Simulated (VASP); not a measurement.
# Y2PdO4 (R3m) in VASP: single point with PBE

Aim: the single point of Y2PdO4 with PBE.

Program: VASP 6.6.1. These are calculated values, not measurements. Logs are shortened: lines on timing, memory, paths and dates and some standing lists are left out, and cuts for length are marked.

**1. The cell of the first run**

It takes space group R3m (No. 160, trigonal). Conventional cell: a = 4.601 Å, b = 4.601 Å, c = 17.982 Å, α = 90.00°, β = 90.00°, γ = 120.00°. Within 2.9 Å of Y (site symmetry 3m) lie 6 O at 2.21 to 2.66 Å. Within 2.9 Å of Y (site symmetry 3m) lie 7 O at 2.22 to 2.32 Å. Pd (site symmetry 3m) has 4 O at 2.04 to 2.40 Å within 2.7 Å. O (site symmetry m) has 3 Y at 2.21 to 2.32 Å and 4 O at 2.30 Å and 1 Pd at 2.40 Å within 2.9 Å. Within 2.7 Å of O (site symmetry 3m) lie 1 Pd at 2.04 Å and 4 Y at 2.22 to 2.66 Å.

The cell was generated, and may not be a known phase.

**2. Single point, PBE**

File INCAR:

```
  ALGO = Normal
  EDIFF = 1E-6
  ENCUT = 600
  GGA = PE
  GGA_COMPAT = False
  ISIF = 2
  ISMEAR = 0
  LASPH = True
  LCHARG = False
  LREAL = False
  LWAVE = False
  NBANDS = 37
  NELM = 120
  PREC = Accurate
  SIGMA = 0.15
```

File KPOINTS:

```
k-points
0
Gamma
  3 3 3
```

File POSCAR:

```
Y2PdO4
1.0
    2.3006732536      1.3282943205      5.9941202594
   -2.3006732536      1.3282943205      5.9941202594
    0.0000000000     -2.6565886463      5.9941202582
Y Pd O
2 1 4
Direct
    1.0180946267      1.0180946267      1.0180946267
    0.2385573114      0.2385573114      0.2385573114
    0.4752838178      0.4752838178      0.4752838178
    0.7534299958      0.2527994155      0.7534299958
    0.7534299958      0.7534299958      0.2527994155
    0.2527994155      0.7534299958      0.7534299958
    0.3617657470      0.3617657470      0.3617657470
```

Potentials or basis: VASP PAW PBE potentials, release 64 (Y_sv, Pd, O).

The run is started by

```bash
$ cat potpaw_PBE.64/Y_sv/POTCAR potpaw_PBE.64/Pd/POTCAR potpaw_PBE.64/O/POTCAR > POTCAR
$ mpirun -np 1 vasp_std > vasp.out
```

OUTCAR:

```text
EDIFF = 1E-6
   ENCUT = 600
   GGA = PE
   ISIF = 2
   ISMEAR = 0
   LASPH = True
   LREAL = False
   NELM = 120
   PREC = Accurate

 ion  position               nearest neighbor table
   1  0.018  0.018  0.018-   4 2.21   6 2.21   5 2.21   7 2.66   7 2.66   7 2.66   2 3.34   2 3.34
                             2 3.34   3 3.47   3 3.47   3 3.47   2 3.96
   2  0.239  0.239  0.239-   7 2.22   6 2.32   4 2.32   6 2.32   4 2.32   5 2.32   5 2.32   3 3.17
                             3 3.17   3 3.17   1 3.34   1 3.34   1 3.34   1 3.96
   3  0.475  0.475  0.475-   7 2.04   6 2.40   4 2.40   5 2.40   2 3.17   2 3.17   2 3.17   1 3.47
                             1 3.47   1 3.47
   4  0.753  0.253  0.753-   1 2.21   2 2.32   2 2.32   3 2.40
   5  0.753  0.753  0.253-   1 2.21   2 2.32   2 2.32   3 2.40
   6  0.253  0.753  0.753-   1 2.21   2 2.32   2 2.32   3 2.40
   7  0.362  0.362  0.362-   3 2.04   2 2.22   1 2.66   1 2.66   1 2.66

  LATTYP: Found a trigonal (rhomboedric) cell.
 ALAT       =     6.5564427021
 COS(alpha) =     0.7537346316

  Lattice vectors:

 A1 = (   2.3006732536,   1.3282943205,   5.9941202594)
 A2 = (  -2.3006732536,   1.3282943205,   5.9941202594)
 A3 = (   0.0000000000,  -2.6565886463,   5.9941202582)

Analysis of symmetry for initial positions (statically):
=====================================================================
 Subroutine PRICEL returns:
 Original cell was already a primitive cell.

 Routine SETGRP: Setting up the symmetry group for a
 trigonal (rhombohedral) supercell.

 Subroutine GETGRP returns: Found  6 space group operations
 (whereof  6 operations were pure point group operations)
 out of a pool of 12 trial point group operations.

The static configuration has the point symmetry C_3v.

Analysis of symmetry for dynamics (positions and initial velocities):
=====================================================================
 Subroutine PRICEL returns:
 Original cell was already a primitive cell.

 Routine SETGRP: Setting up the symmetry group for a
 trigonal (rhombohedral) supercell.

 Subroutine GETGRP returns: Found  6 space group operations
 (whereof  6 operations were pure point group operations)
 out of a pool of 12 trial point group operations.

The dynamic configuration has the point symmetry C_3v.

 Subroutine INISYM returns: Found  6 space group operations
 (whereof  6 operations are pure point group operations),
 and found     1 'primitive' translations

----------------------------------------------------------------------------------------

                                     Primitive cell

  volume of cell :     109.9072

  direct lattice vectors                    reciprocal lattice vectors
     2.300673254  1.328294320  5.994120259     0.217327688  0.125474199  0.055610051
    -2.300673254  1.328294320  5.994120259    -0.217327688  0.125474199  0.055610051
     0.000000000 -2.656588646  5.994120258     0.000000000 -0.250948399  0.055610051

  length of vectors
     6.556442702  6.556442702  6.556442702     0.257036139  0.257036139  0.257036139

  position of ions in fractional coordinates (direct lattice)
     0.018094627  0.018094627  0.018094627
     0.238557311  0.238557311  0.238557311
     0.475283818  0.475283818  0.475283818
     0.753429996  0.252799416  0.753429996
     0.753429996  0.753429996  0.252799416
     0.252799416  0.753429996  0.753429996
     0.361765747  0.361765747  0.361765747

  ion indices of the primitive-cell ions
   primitive index   ion index
                 1           1
                 2           2
                 3           3
                 4           4
                 5           5
                 6           6
                 7           7

----------------------------------------------------------------------------------------

 KPOINTS: k-points

Automatic generation of k-mesh.
 Grid dimensions read from file:
 generate k-points for:    3    3    3

 Generating k-lattice:

  Cartesian coordinates                     Fractional coordinates (reciprocal lattice)
     0.072442563  0.041824733  0.018536684     0.333333333  0.000000000 -0.000000000
    -0.072442563  0.041824733  0.018536684     0.000000000  0.333333333 -0.000000000
     0.000000000 -0.083649466  0.018536684     0.000000000  0.000000000  0.333333333

  Length of vectors
     0.085678713  0.085678713  0.085678713

  Shift w.r.t. Gamma in fractional coordinates (k-lattice)
     0.000000000  0.000000000  0.000000000

 Subroutine IBZKPT returns following result:
 ===========================================

 Found      6 irreducible k-points:

 Following reciprocal coordinates:
            Coordinates               Weight
  0.000000  0.000000  0.000000      1.000000
  0.333333  0.000000  0.000000      6.000000
  0.333333  0.333333  0.000000      6.000000
 -0.333333  0.333333  0.000000      6.000000
  0.333333  0.333333  0.333333      2.000000
 -0.333333  0.333333  0.333333      6.000000
   k-points           NKPTS =      6   k-points in BZ     NKDIM =      6   number of bands    NBANDS=     37
   number of dos      NEDOS =    301   number of ions     NIONS =      7
   total plane-waves  NPLWV = 157464
   dimension x,y,z NGX =    54 NGY =   54 NGZ =   54
   dimension x,y,z NGXF=   108 NGYF=  108 NGZF=  108
   ions per type =               2   1   4
   NGX,Y,Z   is equivalent  to a cutoff of  13.69, 13.69, 13.69 a.u.
   NGXF,Y,Z  is equivalent  to a cutoff of  27.38, 27.38, 27.38 a.u.
 SYSTEM =  unknown system
   PREC   = accura    normal or accurate (medium, high low for compatibility)
   ISTART =      0    job   : 0-new  1-cont  2-samecut
   ICHARG =      2    charge: 1-file 2-atom 10-const
   ISPIN  =      1    spin polarized calculation?
   LNONCOLLINEAR =      F non collinear calculations
   LSORBIT =      F    spin-orbit coupling
   LASPH  =      T    aspherical Exc in radial PAW
   ENCUT  =  600.0 eV  44.10 Ry    6.64 a.u.  13.09 13.09 13.09*2*pi/ulx,y,z
   NELM   =    120;   NELMIN=  2; NELMDL= -5     # of ELM steps
   EDIFF  = 0.1E-05   stopping-criterion for ELM
   LREAL  =      F    real-space projection
   EDIFFG = 0.1E-04   stopping-criterion for IOM
   NSW    =      0    number of steps for IOM
   IBRION =     -1    ionic relax: 0-MD 1-quasi-New 2-CG
   NFREE  =      0    steps in history (QN), initial steepest desc. (CG)
   ISIF   =      2    stress and relaxation
   ISYM   =      2    0-nonsym 1-usesym 2-fastsym
   POTIM  = 0.5000    time-step for ionic-motion
   TEBEG  =    0.0;   TEEND  =   0.0 temperature during run
   PSTRESS=    0.0 pullay stress
   NELECT =      56.0000    total number of electrons
   NUPDOWN=      -1.0000    fix difference up-down
   EMIN   =  10.00;   EMAX   =-10.00  energy-range for DOS
   EFERMI =   0.00;   METHOD = LEGACY
   ISMEAR =     0;   SIGMA  =   0.15  broadening in eV -4-tet -1-fermi 0-gaus
   EFERMI_NEDOS =   21; number of points for ismear=-14 and -15
   IALGO  =     38    algorithm
   IMIX   =      4    mixing-type and parameters
     AMIX     =   0.40;   BMIX     =  1.00
     AMIX_MAG =   1.60;   BMIX_MAG =  1.00
  volume/ion in A,a.u.               =      15.70       105.96
  Fermi-wavevector in a.u.,A,eV,Ry     =   1.307562  2.470933 23.262120  1.709718
  Thomas-Fermi vector in A             =   2.438288
   LORBIT       =      0    0 simple, 1 ext, 2 COOP (PROOUT), +10 PAW based schemes
   GGA     = PE    functional components
   LHFCALC =     F    Hartree Fock is set to
   AEXX    =    0.0000 exact exchange contribution
   IVDW    =     0    specifies the selected vdW correction
   LEPSILON=     F    determine dielectric tensor
   LRPA    =     F    only Hartree local field effects (RPA)
 non-spin polarized calculation
 Gauss-broadening in eV      SIGMA  =   0.15
  energy-cutoff  :      600.00
  volume of cell :      109.91
 maximum number of plane-waves:      3687
 NGX is ok and might be reduce to    54

 number of electron      56.0000001 magnetization

 Free energy of the ion-electron system (eV)
  ---------------------------------------------------
  ext. energy  EPLUGINS =         0.00000000
  ---------------------------------------------------
  free energy    TOTEN  =       -50.30648722 eV

  energy without entropy =      -50.27325881  energy(sigma->0) =      -50.28987302

 E-fermi :   3.1977     XC(G=0): -10.1483

 val. band max:        3.1589863346   @ k =  -0.3333   0.3333   0.0000
 cond. band min:       3.6645365391   @ k =  -0.3333   0.3333   0.3333
 fundamental gap:      0.5055502045
 Fermi energy:         3.1977198974

 k-point     1 :       0.0000    0.0000    0.0000
  band No.  band energies     occupation
      1     -38.9382      2.00000
      2     -37.7169      2.00000
      3     -19.4130      2.00000
      4     -19.0229      2.00000
      5     -19.0229      2.00000
      6     -18.1469      2.00000
[... 29 lines left out ...]
     36       9.3200      0.00000
     37       9.3200      0.00000

 k-point     2 :       0.3333    0.0000    0.0000
  band No.  band energies     occupation
      1     -38.9357      2.00000
      2     -37.7145      2.00000
      3     -19.4877      2.00000
      4     -19.1581      2.00000
      5     -19.0631      2.00000
      6     -18.1073      2.00000
[... 29 lines left out ...]
     36       8.7019      0.00000
     37       9.0616      0.00000

 k-point     3 :       0.3333    0.3333    0.0000
  band No.  band energies     occupation
      1     -38.9356      2.00000
      2     -37.7146      2.00000
      3     -19.4850      2.00000
      4     -19.1531      2.00000
      5     -19.0643      2.00000
      6     -18.1338      2.00000
[... 29 lines left out ...]
     36       8.8863      0.00000
     37       9.3010      0.00000

 k-point     4 :      -0.3333    0.3333    0.0000
  band No.  band energies     occupation
      1     -38.9344      2.00000
      2     -37.7133      2.00000
      3     -19.4935      2.00000
      4     -19.1727      2.00000
      5     -19.1668      2.00000
      6     -18.1545      2.00000
[... 29 lines left out ...]
     36       8.9312      0.00000
     37       8.9767      0.00000

 k-point     5 :       0.3333    0.3333    0.3333
  band No.  band energies     occupation
      1     -38.9381      2.00000
      2     -37.7171      2.00000
      3     -19.4036      2.00000
      4     -19.0237      2.00000
      5     -19.0237      2.00000
      6     -18.1664      2.00000
[... 29 lines left out ...]
     36       9.1197      0.00000
     37       9.1197      0.00000

 k-point     6 :      -0.3333    0.3333    0.3333
  band No.  band energies     occupation
      1     -38.9356      2.00000
      2     -37.7146      2.00000
      3     -19.4824      2.00000
      4     -19.1563      2.00000
      5     -19.0641      2.00000
      6     -18.1273      2.00000
[... 29 lines left out ...]
     36       9.1179      0.00000
     37       9.2817      0.00000

------------------------ aborting loop because EDIFF is reached ----------------------------------------

  FORCE on cell =-STRESS in cart. coord.  units (eV):
  Direction    XX          YY          ZZ          XY          YZ          ZX
  --------------------------------------------------------------------------------------
  -------------------------------------------------------------------------------------
  Total       -0.1264472     -0.1264472      0.1379555      0.0000000     -0.0000000      0.0000000
  in kB       -1.8432905     -1.8432905      2.0110543      0.0000000     -0.0000000      0.0000000
  external PRESSURE =      -0.5585089 kB  Pullay stress =       0.0000000 kB

 VOLUME and BASIS-vectors are now :
 -----------------------------------------------------------------------------
  energy-cutoff  :      600.00
  volume of cell :      109.91
      direct lattice vectors                 reciprocal lattice vectors
     2.300673254  1.328294320  5.994120259     0.217327688  0.125474199  0.055610051
    -2.300673254  1.328294320  5.994120259    -0.217327688  0.125474199  0.055610051
     0.000000000 -2.656588646  5.994120258     0.000000000 -0.250948399  0.055610051

 POSITION                                       TOTAL-FORCE (eV/Angst)
 -----------------------------------------------------------------------------------
      0.00000     -0.00000      0.32538         0.000000     -0.000000      0.040043
      0.00000     -0.00000      4.28982         0.000000      0.000000     -0.042875
      0.00000     -0.00000      8.54673         0.000000     -0.000000      0.012445
      1.15179     -0.66498     10.54761        -0.042370      0.024462     -0.008446
      0.00000      1.32997     10.54761         0.000000     -0.048925     -0.008446
     -1.15179     -0.66498     10.54761         0.042370      0.024462     -0.008446
      0.00000     -0.00000      6.50540         0.000000     -0.000000      0.015725
 -----------------------------------------------------------------------------------
    total drift:                                0.000000     -0.000000      0.000576

  FREE ENERGIE OF THE ION-ELECTRON SYSTEM (eV)
  ---------------------------------------------------
  free  energy   TOTEN  =       -50.3064872187 eV

  energy  without entropy=      -50.2732588130  energy(sigma->0) =      -50.28987302
```

Run time: 2.2 min. Hardware: 1 thread of Intel Xeon (Emerald Rapids), shared host; peak memory 0.41 GiB.

What came out:

* Free energy: -50.3065 eV
* Pressure: -0.1 GPa
* Largest force: 0.050 eV/Å
* Band gap on the k mesh: zero (bands 28 and 29 overlap by 0.77 eV)

Forces in eV/Å, atoms in the order of the input:
```
Y    0.000  0.000  0.040
Y    0.000  0.000 -0.043
Pd   0.000  0.000  0.012
O   -0.042  0.024 -0.008
O    0.000 -0.049 -0.008
O    0.042  0.024 -0.008
O    0.000  0.000  0.016
```

Stress tensor (GPa, compression positive):
```
-0.18  0.00  0.00
 0.00 -0.18  0.00
 0.00  0.00  0.20
```

Levels at points of the mesh, in eV from the Fermi level:
```csv
k point,band 24,band 25,band 26,band 27,band 28,band 29,band 30,band 31,band 32,band 33
"(0.00, 0.00, 0.00)",-1.50,-0.68,-0.37,-0.37,0.73,0.73,1.47,3.35,4.30,4.30
```

Caveat: the k points lie up to 0.54 Å⁻¹ apart, too coarse for converged energies and pressures of a metal.

The gap in the log of VASP goes by the Fermi energy; the results here count the filled bands.